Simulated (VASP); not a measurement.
# BiTe (Fm-3m) in VASP: further runs

BiTe is run at these levels: BLYP, PBEsol; tasks: single point.

Everything below comes from runs of VASP 6.6.1. Logs are shortened: lines on timing, memory, paths and dates and some standing lists are left out, and cuts for length are marked.

**1. The cell of the first run**

Symmetry: Fm-3m, No. 225, cubic system. Conventional cell: a = 6.555 Å, b = 6.555 Å, c = 6.555 Å, α = 90.00°, β = 90.00°, γ = 90.00°. Within 4.3 Å of Bi (site symmetry m-3m) lie 6 Te at 3.28 Å. Te (site symmetry m-3m) has 6 Bi at 3.28 Å within 4.3 Å.

**2. Single point, BLYP**

The input, INCAR:

```
PREC = Accurate
ENCUT = 500
EDIFF = 1E-6
ISMEAR = -1
SIGMA = 0.02
LREAL = F
LASPH = T
NELM = 120
ALGO = Normal
ISIF = 2
LWAVE = F
LCHARG = T
GGA = B5
ALDAX = 1.0
AGGAX = 1.0
AGGAC = 1.0
ALDAC = 0.0
LELF = T
LVHAR = T
NBANDS = 18
GGA_COMPAT = F
```

The input, KPOINTS:

```
regular mesh
0
Gamma
  7 7 7
```

The input, POSCAR:

```
BiTe
1.0
    0.0000000000      3.2775706714      3.2775706714
    3.2775706714      0.0000000000      3.2775706714
    3.2775706714      3.2775706714      0.0000000000
Bi Te
1 1
Direct
    0.0000000000      0.0000000000      0.0000000000
    0.5000000000      0.5000000000      0.5000000000
```

Potentials or basis: VASP PAW PBE potentials, release 64 (Bi_d, Te).

On the command line:

```
$ cat potpaw_PBE.64/Bi_d/POTCAR potpaw_PBE.64/Te/POTCAR > POTCAR
$ mpirun -np 1 vasp_std > vasp.out
```

OUTCAR:

```text
PREC = Accurate
   ENCUT = 500
   EDIFF = 1E-6
   ISMEAR = -1
   LREAL = F
   LASPH = T
   NELM = 120
   ISIF = 2
   GGA = B5

 ion  position               nearest neighbor table
   1  0.000  0.000  0.000-   2 3.28   2 3.28   2 3.28   2 3.28   2 3.28   2 3.28
   2  0.500  0.500  0.500-   1 3.28   1 3.28   1 3.28   1 3.28   1 3.28   1 3.28

  LATTYP: Found a face centered cubic cell.
 ALAT       =     6.5551413428

  Lattice vectors:

 A1 = (   0.0000000000,   3.2775706714,   3.2775706714)
 A2 = (   3.2775706714,   0.0000000000,   3.2775706714)
 A3 = (   3.2775706714,   3.2775706714,   0.0000000000)

Analysis of symmetry for initial positions (statically):
=====================================================================
 Subroutine PRICEL returns:
 Original cell was already a primitive cell.

 Routine SETGRP: Setting up the symmetry group for a
 face centered cubic supercell.

 Subroutine GETGRP returns: Found 48 space group operations
 (whereof 48 operations were pure point group operations)
 out of a pool of 48 trial point group operations.

The static configuration has the point symmetry O_h .

Analysis of symmetry for dynamics (positions and initial velocities):
=====================================================================
 Subroutine PRICEL returns:
 Original cell was already a primitive cell.

 Routine SETGRP: Setting up the symmetry group for a
 face centered cubic supercell.

 Subroutine GETGRP returns: Found 48 space group operations
 (whereof 48 operations were pure point group operations)
 out of a pool of 48 trial point group operations.

The dynamic configuration has the point symmetry O_h .

 Subroutine INISYM returns: Found 48 space group operations
 (whereof 48 operations are pure point group operations),
 and found     1 'primitive' translations

----------------------------------------------------------------------------------------

                                     Primitive cell

  volume of cell :      70.4184

  direct lattice vectors                    reciprocal lattice vectors
     0.000000000  3.277570671  3.277570671    -0.152552012  0.152552012  0.152552012
     3.277570671  0.000000000  3.277570671     0.152552012 -0.152552012  0.152552012
     3.277570671  3.277570671  0.000000000     0.152552012  0.152552012 -0.152552012

  length of vectors
     4.635184895  4.635184895  4.635184895     0.264227835  0.264227835  0.264227835

  position of ions in fractional coordinates (direct lattice)
     0.000000000  0.000000000  0.000000000
     0.500000000  0.500000000  0.500000000

  ion indices of the primitive-cell ions
   primitive index   ion index
                 1           1
                 2           2

----------------------------------------------------------------------------------------

 KPOINTS: regular mesh

Automatic generation of k-mesh.
 Grid dimensions read from file:
 generate k-points for:    7    7    7

 Generating k-lattice:

  Cartesian coordinates                     Fractional coordinates (reciprocal lattice)
    -0.021793145  0.021793145  0.021793145     0.142857143  0.000000000  0.000000000
     0.021793145 -0.021793145  0.021793145     0.000000000  0.142857143  0.000000000
     0.021793145  0.021793145 -0.021793145     0.000000000  0.000000000  0.142857143

  Length of vectors
     0.037746834  0.037746834  0.037746834

  Shift w.r.t. Gamma in fractional coordinates (k-lattice)
     0.000000000  0.000000000  0.000000000

 Subroutine IBZKPT returns following result:
 ===========================================

 Found     20 irreducible k-points:

 Following reciprocal coordinates:
            Coordinates               Weight
  0.000000  0.000000  0.000000      1.000000
  0.142857  0.000000  0.000000      8.000000
  0.285714  0.000000  0.000000      8.000000
  0.428571  0.000000  0.000000      8.000000
  0.142857  0.142857  0.000000      6.000000
  0.285714  0.142857  0.000000     24.000000
[... 12 lines left out ...]
 -0.428571  0.428571  0.142857     24.000000
 -0.285714  0.428571  0.142857     24.000000
   k-points           NKPTS =     20   k-points in BZ     NKDIM =     20   number of bands    NBANDS=     18
   number of dos      NEDOS =    301   number of ions     NIONS =      2
   total plane-waves  NPLWV =  46656
   dimension x,y,z NGX =    36 NGY =   36 NGZ =   36
   dimension x,y,z NGXF=    72 NGYF=   72 NGZF=   72
   ions per type =               1   1
   NGX,Y,Z   is equivalent  to a cutoff of  12.91, 12.91, 12.91 a.u.
   NGXF,Y,Z  is equivalent  to a cutoff of  25.82, 25.82, 25.82 a.u.
 SYSTEM =  unknown system
   PREC   = accura    normal or accurate (medium, high low for compatibility)
   ISTART =      0    job   : 0-new  1-cont  2-samecut
   ICHARG =      2    charge: 1-file 2-atom 10-const
   ISPIN  =      1    spin polarized calculation?
   LNONCOLLINEAR =      F non collinear calculations
   LSORBIT =      F    spin-orbit coupling
   LASPH  =      T    aspherical Exc in radial PAW
   ENCUT  =  500.0 eV  36.75 Ry    6.06 a.u.   8.45  8.45  8.45*2*pi/ulx,y,z
   NELM   =    120;   NELMIN=  2; NELMDL= -5     # of ELM steps
   EDIFF  = 0.1E-05   stopping-criterion for ELM
   LREAL  =      F    real-space projection
   EDIFFG = 0.1E-04   stopping-criterion for IOM
   NSW    =      0    number of steps for IOM
   IBRION =     -1    ionic relax: 0-MD 1-quasi-New 2-CG
   NFREE  =      0    steps in history (QN), initial steepest desc. (CG)
   ISIF   =      2    stress and relaxation
   ISYM   =      2    0-nonsym 1-usesym 2-fastsym
   POTIM  = 0.5000    time-step for ionic-motion
   TEBEG  =    0.0;   TEEND  =   0.0 temperature during run
   PSTRESS=    0.0 pullay stress
   NELECT =      21.0000    total number of electrons
   NUPDOWN=      -1.0000    fix difference up-down
   EMIN   =  10.00;   EMAX   =-10.00  energy-range for DOS
   EFERMI =   0.00;   METHOD = LEGACY
   ISMEAR =    -1;   SIGMA  =   0.02  broadening in eV -4-tet -1-fermi 0-gaus
   EFERMI_NEDOS =   21; number of points for ismear=-14 and -15
   IALGO  =     38    algorithm
   IMIX   =      4    mixing-type and parameters
     AMIX     =   0.40;   BMIX     =  1.00
     AMIX_MAG =   1.60;   BMIX_MAG =  1.00
  volume/ion in A,a.u.               =      35.21       237.60
  Fermi-wavevector in a.u.,A,eV,Ry     =   1.093753  2.066893 16.276586  1.196295
  Thomas-Fermi vector in A             =   2.230044
   LORBIT       =      0    0 simple, 1 ext, 2 COOP (PROOUT), +10 PAW based schemes
   GGA     = B5    functional components
   LHFCALC =     F    Hartree Fock is set to
   AEXX    =    0.0000 exact exchange contribution
   IVDW    =     0    specifies the selected vdW correction
   LEPSILON=     F    determine dielectric tensor
   LRPA    =     F    only Hartree local field effects (RPA)
 non-spin polarized calculation
  energy-cutoff  :      500.00
  volume of cell :       70.42
 maximum number of plane-waves:      1808
 NGX is ok and might be reduce to    36

 number of electron      20.9999994 magnetization

 Free energy of the ion-electron system (eV)
  ---------------------------------------------------
  ext. energy  EPLUGINS =         0.00000000
  ---------------------------------------------------
  free energy    TOTEN  =        -5.86068739 eV

  energy without entropy =       -5.85564644  energy(sigma->0) =       -5.85816691

 E-fermi :   6.6750     XC(G=0):  -8.6318

 val. band max:        6.6698203274   @ k =  -0.4286   0.1429   0.0000
 cond. band min:       6.6751987427   @ k =  -0.4286   0.1429   0.0000
 fundamental gap:      0.0053784153
 Fermi energy:         6.6749564982

 k-point     1 :       0.0000    0.0000    0.0000
  band No.  band energies     occupation
      1     -16.4212      2.00000
      2     -16.4212      2.00000
      3     -16.4157      2.00000
      4     -16.4157      2.00000
      5     -16.4157      2.00000
      6      -6.6281      2.00000
[... 10 lines left out ...]
     17      12.9842      0.00000
     18      13.4376      0.00000

 k-point     2 :       0.1429    0.0000    0.0000
  band No.  band energies     occupation
      1     -16.4217      2.00000
      2     -16.4217      2.00000
      3     -16.4153      2.00000
      4     -16.4147      2.00000
      5     -16.4147      2.00000
      6      -6.4573      2.00000
[... 10 lines left out ...]
     17      14.0197      0.00000
     18      14.3471      0.00000

 k-point     3 :       0.2857    0.0000    0.0000
  band No.  band energies     occupation
      1     -16.4232      2.00000
      2     -16.4232      2.00000
      3     -16.4146      2.00000
      4     -16.4124      2.00000
      5     -16.4124      2.00000
      6      -5.9558      2.00000
[... 10 lines left out ...]
     17      15.8923      0.00000
     18      16.3533      0.00000

 k-point     4 :       0.4286    0.0000    0.0000
  band No.  band energies     occupation
      1     -16.4245      2.00000
      2     -16.4245      2.00000
      3     -16.4141      2.00000
      4     -16.4104      2.00000
      5     -16.4104      2.00000
      6      -5.1654      2.00000
[... 291 lines left out ...]
      4     -16.4112      2.00000
      5     -16.4089      2.00000
      6      -4.8989      2.00000
[... 10 lines left out ...]
     17      15.7866      0.00000
     18      17.1130      0.00000

 k-point    19 :      -0.4286    0.4286    0.1429
  band No.  band energies     occupation
      1     -16.4301      2.00000
      2     -16.4195      2.00000
      3     -16.4162      2.00000
      4     -16.4093      2.00000
      5     -16.4074      2.00000
      6      -4.9176      2.00000
[... 10 lines left out ...]
     17      16.6661      0.00000
     18      17.0317      0.00000

 k-point    20 :      -0.2857    0.4286    0.1429
  band No.  band energies     occupation
      1     -16.4287      2.00000
      2     -16.4210      2.00000
      3     -16.4138      2.00000
      4     -16.4115      2.00000
      5     -16.4074      2.00000
      6      -4.5303      2.00000
[... 10 lines left out ...]
     17      16.0601      0.00000
     18      16.8093      0.00000

------------------------ aborting loop because EDIFF is reached ----------------------------------------

  FORCE on cell =-STRESS in cart. coord.  units (eV):
  Direction    XX          YY          ZZ          XY          YZ          ZX
  --------------------------------------------------------------------------------------
  -------------------------------------------------------------------------------------
  Total        1.1341437      1.1341437      1.1341437      0.0000000     -0.0000000      0.0000000
  in kB       25.8043227     25.8043227     25.8043227      0.0000000     -0.0000000      0.0000000
  external PRESSURE =      25.8043227 kB  Pullay stress =       0.0000000 kB

 VOLUME and BASIS-vectors are now :
 -----------------------------------------------------------------------------
  energy-cutoff  :      500.00
  volume of cell :       70.42
      direct lattice vectors                 reciprocal lattice vectors
     0.000000000  3.277570671  3.277570671    -0.152552012  0.152552012  0.152552012
     3.277570671  0.000000000  3.277570671     0.152552012 -0.152552012  0.152552012
     3.277570671  3.277570671  0.000000000     0.152552012  0.152552012 -0.152552012

 POSITION                                       TOTAL-FORCE (eV/Angst)
 -----------------------------------------------------------------------------------
      0.00000      0.00000      0.00000         0.000000      0.000000      0.000000
      3.27757      3.27757      3.27757         0.000000     -0.000000     -0.000000
 -----------------------------------------------------------------------------------
    total drift:                               -0.000000      0.000000      0.000000

  FREE ENERGIE OF THE ION-ELECTRON SYSTEM (eV)
  ---------------------------------------------------
  free  energy   TOTEN  =        -5.8606873868 eV

  energy  without entropy=       -5.8556464415  energy(sigma->0) =       -5.85816691
```

It took 41 s on 1 thread of Intel Xeon 8481C, shared host; peak memory 0.21 GiB.

What came out:

```
Free energy            : -5.8607 eV
Pressure               : 2.6 GPa
Band gap on the k mesh : zero (an odd number of electrons rules out a gap without spin polarisation)
```

Caveat: the PAW data sets were made with another functional, which shifts forces and pressure a little; spin-orbit coupling is left out, which moves the levels of the heavy elements; an odd number of electrons without spin polarisation forces a metal; a magnetic or distorted state may lie lower.

**3. Single point, PBEsol, non-collinear spin, zero start, spin-orbit coupling**

This run uses another cell than the first one, of 33.86 Å³/atom.

The input, INCAR:

```
SYSTEM = BiTe
  ALGO = Normal
  EDIFF = 1E-6
  ENCUT = 500
  GGA = PS
  GGA_COMPAT = .FALSE.
  ISIF = 2
  ISMEAR = 0
  LASPH = .TRUE.
  LCHARG = .FALSE.
  LNONCOLLINEAR = .TRUE.
  LORBIT = 11
  LORBMOM = .TRUE.
  LREAL = .FALSE.
  LSORBIT = .TRUE.
  LWAVE = .FALSE.
  MAGMOM = 0 0 0 0 0 0
  NBANDS = 33
  NELM = 200
  PREC = Accurate
  SIGMA = 0.01
```

The input, KPOINTS:

```
k-points
0
G
  5 5 5
  0 0 0
```

The input, POSCAR:

```
BiTe
1.0
    0.0000000000      3.2350000000      3.2350000000
    3.2350000000      0.0000000000      3.2350000000
    3.2350000000      3.2350000000      0.0000000000
Bi Te
1 1
Direct
    0.0000000000      0.0000000000      0.0000000000
    0.5000000000      0.5000000000      0.5000000000
```

Potentials or basis: VASP PAW PBE potentials, release 64 (Bi_d, Te).

On the command line:

```
$ cat potpaw_PBE.64/Bi_d/POTCAR potpaw_PBE.64/Te/POTCAR > POTCAR
$ mpirun -np 1 vasp_ncl > vasp.out
```

Wall time 52 s (1 thread of Intel Xeon 8481C, shared host); peak memory 0.38 GiB.

Results (log left out):

```yaml
Free_energy: -8.8597 eV
Pressure: 0.2 GPa
Net_moment: 0.00 μB per cell
Valence_electrons_inside_the_program's_atomic_spheres: Bi 12.69; Te 3.34
```

Moments on the atoms (μB; x, y, z):
```
Bi  0.00 0.00 0.00
Te  0.00 0.00 0.00
```

Caveat: the PAW data sets were made with another functional, which shifts forces and pressure a little.
